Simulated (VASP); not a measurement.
Set up this calculation in VASP 6.6.1, as the native input.

- Task: relaxation of cell and atoms
- Functional: PBE
- Potentials or basis: VASP PAW PBE potentials, release 64 (Al, Cl)
- Cutoff: 500 eV
- k mesh: 12 × 12 × 12
- Occupations: gaussian, width 0.1 eV
- Spin: no spin polarisation
- Dipole correction: no
- Further INCAR settings: ALGO = Normal; EDIFF = 1e-07; IBRION = 2; EDIFFG = -0.01; NSW = 100; ISIF = 3

The structure of Al2Cl lies in POSCAR:

```
Al2Cl
1.0
    0.0000000000      3.4641739777      3.4641739777
    3.4641739777      0.0000000000      3.4641739777
    3.4641739777      3.4641739777      0.0000000000
Al Cl
2 1
Direct
    0.2500000000      0.2500000000      0.2500000000
    0.7500000000      0.7500000000      0.7500000000
    0.0000000000      0.0000000000      0.0000000000
```

The cell was generated, and may not be a known phase.

The input as run:

INCAR

```
PREC     = Accurate       # precision mode
ENCUT    = 500            # plane-wave cutoff, eV
EDIFF    = 1E-7           # SCF threshold, eV
ISMEAR   = 0              # smearing method
SIGMA    = 0.1            # smearing width, eV
LREAL    = False          # projectors in reciprocal space
LASPH    = True           # aspherical terms in the spheres
NELM     = 120            # most SCF steps
ALGO     = Normal         # electronic algorithm
ISIF     = 3              # what is computed and relaxed
LWAVE    = False          # write WAVECAR
LCHARG   = False          # write CHGCAR
GGA      = PE             # functional
IBRION   = 2              # ionic algorithm
NSW      = 100            # ionic steps
EDIFFG   = -0.01          # ionic threshold
GGA_COMPAT= False        
NELMIN   = 4
```

KPOINTS

```
regular mesh
0
Gamma
  12 12 12
```

Potentials or basis: VASP PAW PBE potentials, release 64 (Al, Cl).

Run with:

```sh
$ cat potpaw_PBE.64/Al/POTCAR potpaw_PBE.64/Cl/POTCAR > POTCAR
$ mpirun -np 1 vasp_std > vasp.out
```

Results of the run:

The relaxed volume is 27.99 Å³/atom and the relaxed cell is a = 4.915 Å, b = 4.915 Å, c = 4.915 Å, α = 60.00°, β = 60.00°, γ = 60.00°. The space group after relaxing (to 0.1 Å) is Fm-3m (No. 225), the energy gained by relaxing is 0.1 meV/atom and the ionic steps are 3. The pressure after relaxing is 0.0 GPa. The band gap on the k mesh is zero (an odd number of electrons rules out a gap without spin polarisation).

It took 71 s on 1 thread of Intel(R) Xeon(R) Processor (Emerald Rapids), on a shared host, peak memory 0.23 GiB.
